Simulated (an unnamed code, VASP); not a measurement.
# One calculation of TlAgTe2, two programs

```
CELL_PARAMETERS angstrom
-1.93351 1.93351 7.50715
1.93351 -1.93351 7.50715
1.93351 1.93351 -7.50715
ATOMIC_POSITIONS crystal
Tl 0.00000 0.00000 0.00000
Ag 0.75000 0.25000 0.50000
Te 0.36900 0.36900 0.00000
Te 0.63100 0.63100 0.00000
```

Change from the starting cell: volume scaled by 0.96, crystal datasets.

Alike in both runs: task electric field gradients; functional LDA; k mesh 13 × 13 × 13; occupations fermi-dirac, width 0.05 eV; no spin polarisation.

|  | VASP | unnamed code |
| --- | --- | --- |
| version | VASP 6.6.1 | unnamed code |
| potentials or method | VASP PAW LDA potentials, release 64 (Tl_d, Ag, Te), cutoff 520 eV | all-electron PAW with datasets made for the crystal, scalar-relativistic |

The unnamed code gave:

```
pressure (GPa)                                                : 0.7
traceless stress, the component that is largest in VASP (GPa) : 2.28
rms of the force components (eV/Å)                            : 0.143
size of Vzz on the site where it differs most (V/Å²)          : 23.5
```

Q: Which values does VASP return?

A: Pressure (GPa): 0.7; traceless stress, the component that is largest in VASP (GPa): 2.30; rms of the force components (eV/Å): 0.147; size of Vzz on the site where it differs most (V/Å²): 47.5.

LDA's correlation is that of Perdew and Zunger in VASP and of Perdew and Wang (1992) in the unnamed code. Atom by atom the forces differ by 0.004 eV/Å (rms over components). The unnamed code ran all-electron here, and VASP with PAW potentials.

Neither program's run includes spin-orbit coupling.

How long it took:

- unnamed code: 39 s of wall time on 1 thread of an AMD EPYC 9R45 (Zen 5), started by `dft run input.yaml --threads 1 --pin off --max-ram 4096MiB --backend cpu --events-out ev --progress --plain --runs-dir out`.

Each run was timed once on a host shared with other jobs, which can slow it. A run may also have computed things that aren't shown. The unnamed code was a development build. These times show the scale of the cost.
